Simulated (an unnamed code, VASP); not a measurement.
# Two plane-wave programs on HgTe

File INCAR:

```
SYSTEM = HgTe
ALGO = Normal
EDIFF = 1E-6
EDIFFG = -0.01
ENCUT = 600
GGA = PE
IBRION = 2
ISIF = 3
ISMEAR = 0
LASPH = .True.
LCHARG = .False.
LREAL = .False.
LWAVE = .False.
NELM = 60
NSW = 80
PREC = Accurate
SIGMA = 0.02
```

File KPOINTS:

```
k-points
0
Gamma
  6 6 4
  0 0 0
```

The input POSCAR:

```
HgTe
1.0
    4.6554375016      0.0000000000      0.0000000000
   -2.3277187508      4.0317271421      0.0000000000
    0.0000000000      0.0000000000     10.4231886400
Hg Te
3 3
Direct
    0.3161415300      0.3161415300      0.0000000000
    0.0000000000      0.6838584700      0.6666666667
    0.6838584700      0.0000000000      0.3333333333
    0.4855709500      0.4855709500      0.5000000000
    0.0000000000      0.5144290500      0.1666666667
    0.5144290500      0.0000000000      0.8333333333
```

Input for the unnamed code:

```yaml
crystal:
  lattice:
    - [4.6554375016, 0.0, 0.0]
    - [-2.3277187508, 4.0317271421, 0.0]
    - [0.0, 0.0, 10.42318864]
  atoms:
    - { symbol: Hg, position: [0.31614153, 0.31614153, 0.0] }
    - { symbol: Hg, position: [0.0, 0.68385847, 0.6666666667] }
    - { symbol: Hg, position: [0.68385847, 0.0, 0.3333333333] }
    - { symbol: Te, position: [0.48557095, 0.48557095, 0.5] }
    - { symbol: Te, position: [0.0, 0.51442905, 0.1666666667] }
    - { symbol: Te, position: [0.51442905, 0.0, 0.8333333333] }
basis:
  ecutwfc: 420
kpoints:
  mp_grid: { grid: [6, 6, 4] }
hamiltonian:
  xc: pbe
scf:
  occupations: { method: gaussian, width: 0.02 }
output:
  forces: true
  stress: true
  eigenvalues: true
relax:
  adjacent_minimum: "off"
  f_tol: 0.01
  max_steps: 60
  cell: { stress_tol: 0.05 }
```

Alike in both runs: task relaxation of cell and atoms; functional PBE; k mesh 6 × 6 × 4; occupations gaussian, width 0.02 eV; no spin polarisation.

|  | VASP | unnamed code |
| --- | --- | --- |
| version | VASP 6.6.1 | unnamed code |
| potentials or method | VASP PAW PBE potentials, release 64 (Hg, Te), cutoff 600 eV | scalar-relativistic, plane waves, PAW |
| valence electrons in the cell | 54 | 108 |

|  | VASP | unnamed code | unnamed code less VASP |
| --- | --- | --- | --- |
| gap on the k mesh at the Fermi level, each at its own relaxed structure (eV) | 0.59 | 0.60 | +0.009 |
| relaxed volume (Å³/atom) | 33.67 | 33.57 | -0.100 |
| relaxed cell length with the largest relative difference (Å) | 4.736 | 4.726 | -0.0103 |

VASP's potentials hold 54 valence electrons a cell and the unnamed code's 108, so a difference there can come from the potentials and not from the codes.

Spin-orbit coupling is off throughout.

How long it took:

- unnamed code: 54 s of wall time on 1 thread of an Intel Xeon 6975P-C (Granite Rapids), started by `dft run input.yaml --threads 1 --pin off --max-ram 2560MiB --backend cpu --events-out ev --progress --plain --runs-dir out`.

Each run was timed once on a shared host, so it is rough. The unnamed code's time covers its whole relaxation, of 5 steps. The unnamed code was a development build.
